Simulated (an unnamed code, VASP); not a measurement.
# One calculation of Bi, two programs

POSCAR

```
Bi
1.0
    2.7724853995     -4.6988486004      0.0000000000
    2.7724853995      4.6988486004      0.0000000000
    0.0000000000      0.0000000000      5.5523465554
Bi
4
Direct
    0.1525000000      0.8475000000      0.0785000000
    0.6525000000      0.3475000000      0.4215000000
    0.8475000000      0.1525000000      0.9215000000
    0.3475000000      0.6525000000      0.5785000000
```

INCAR.step1

```
SYSTEM = Bi
ALGO     = Normal         ! electronic algorithm
EDIFF    = 1E-5           ! SCF threshold, eV
ENCUT    = 550            ! plane-wave cutoff, eV
GGA      = PE             ! functional
GGA_COMPAT= .FALSE.      
ISMEAR   = 0              ! smearing method
LASPH    = .TRUE.         ! aspherical terms in the spheres
LCHARG   = .FALSE.        ! write CHGCAR
LREAL    = .FALSE.        ! projectors in reciprocal space
LWAVE    = .TRUE.         ! write WAVECAR
NBANDS   = 38             ! bands
NELM     = 120            ! most SCF steps
PREC     = Accurate       ! precision mode
SIGMA    = 0.1            ! smearing width, eV
```

File INCAR.step2:

```
SYSTEM = Bi
ALGO     = Normal         ! electronic algorithm
EDIFF    = 1E-6           ! SCF threshold, eV
ENCUT    = 550            ! plane-wave cutoff, eV
GGA_COMPAT= .FALSE.      
ISIF     = 2              ! what is computed and relaxed
ISMEAR   = 0              ! smearing method
ISTART   = 1            
LASPH    = .TRUE.         ! aspherical terms in the spheres
LCHARG   = .TRUE.         ! write CHGCAR
LELF     = .TRUE.         ! ELF
LMIXTAU  = .TRUE.       
LREAL    = .FALSE.        ! projectors in reciprocal space
LVHAR    = .TRUE.       
LWAVE    = .FALSE.        ! write WAVECAR
METAGGA  = R2SCAN         ! meta-GGA
NBANDS   = 38             ! bands
NELM     = 120            ! most SCF steps
PREC     = Accurate       ! precision mode
SIGMA    = 0.1            ! smearing width, eV
```

The input KPOINTS:

```
k-points
0
G
  4 4 4
  0 0 0
```

Input for the unnamed code:

```yaml
crystal:
  lattice:
    - [2.7724853995, -4.6988486004, 0.0]
    - [2.7724853995, 4.6988486004, 0.0]
    - [0.0, 0.0, 5.5523465554]
  atoms:
    - { symbol: Bi, position: [0.1525, 0.8475, 0.0785] }
    - { symbol: Bi, position: [0.6525, 0.3475, 0.4215] }
    - { symbol: Bi, position: [0.8475, 0.1525, 0.9215] }
    - { symbol: Bi, position: [0.3475, 0.6525, 0.5785] }
basis:
  ecutwfc: 500
kpoints:
  mp_grid: { grid: [4, 4, 4] }
hamiltonian:
  xc: r2scan
scf:
  occupations: { method: gaussian, width: 0.1 }
  lower_state_search: "off"
output:
  forces: true
  stress: true
  eigenvalues: true
```

Alike in both runs: task single point; functional r2SCAN; k mesh 4 × 4 × 4; occupations gaussian, width 0.1 eV; no spin polarisation.

|  | VASP | unnamed code |
| --- | --- | --- |
| version | VASP 6.6.1 | unnamed code |
| potentials or method | VASP PAW PBE potentials, release 64 (Bi_d) | scalar-relativistic, plane waves, PAW |
| plane-wave cutoff (eV) | 550 | 500 |
| valence electrons in the cell | 60 | 60 |

The unnamed code gave:

| Property | Result |
| --- | --- |
| gap on the k mesh at the Fermi level (eV) | none |
| pressure (GPa) | 2.0 |
| traceless stress, the component that is largest in VASP (GPa) | 0.99 |
| rms of the force components (eV/Å) | 0.225 |

**Question.** Estimate VASP's values.

**Answer.** gap on the k mesh at the Fermi level (eV): none; pressure (GPa): 2.0; traceless stress, the component that is largest in VASP (GPa): 1.01; rms of the force components (eV/Å): 0.226.

VASP's potentials were made for PBE, not for r2SCAN. Atom by atom the forces differ by 0.002 eV/Å (rms over components). A gap of «none» marks a metal or a gap that the smearing closes.

Neither program's run includes spin-orbit coupling.
